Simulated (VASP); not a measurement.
## Te2Mo: single point with PBE+D3(BJ)

The system is Te2Mo, a slab with vacuum.

```
Mo Te
1.0
     3.44443    0.00000    0.00000
    -1.72221    2.98296    0.00000
     0.00000    0.00000   32.00000
Mo Te
1 2
Direct
  0.00000 0.00000 0.50000
  0.33333 0.66667 0.55868
  0.66667 0.33333 0.44132
```

```json
{"Program": "VASP 6.6.1", "Task": "single point", "Functional": "PBE", "Dispersion": "D3(BJ)", "Potentials or basis": "VASP PAW PBE potentials, release 64 (Mo_sv, Te)", "Cutoff": "400 eV", "k mesh": "15 × 15 × 1", "Occupations": "gaussian, width 0.1 eV", "Spin": "no spin polarisation", "Dipole correction": "yes", "Further INCAR settings": "ALGO = Normal; EDIFF = 1e-06; NBANDS = 20; NELMDL = -8"}
```

| Property | Result |
| --- | --- |
| Largest force | 0.018 eV/Å |
| Band gap on the k mesh | zero (bands 13 and 14 overlap by 0.07 eV) |
| Dispersion energy per atom | -0.409 eV |

Forces on the atoms (eV/Å):
```
Mo   0.000  0.000  0.000
Te   0.000  0.000  0.018
Te   0.000  0.000 -0.018
```

Levels at points of the mesh, in eV from the Fermi level:
| k point | band 10 | band 11 | band 12 | band 13 | band 14 | band 15 | band 16 | band 17 |
| --- | --- | --- | --- | --- | --- | --- | --- | --- |
| (0.00, 0.00, 0.00) | -2.34 | -1.47 | -0.72 | -0.72 | 1.68 | 1.68 | 3.44 | 3.68 |

It took 2.8 min on 1 thread of Intel Xeon 8481C, on a shared host, peak memory 0.41 GiB.

Caveat: spin-orbit coupling is left out, which moves the levels of the heavy elements.
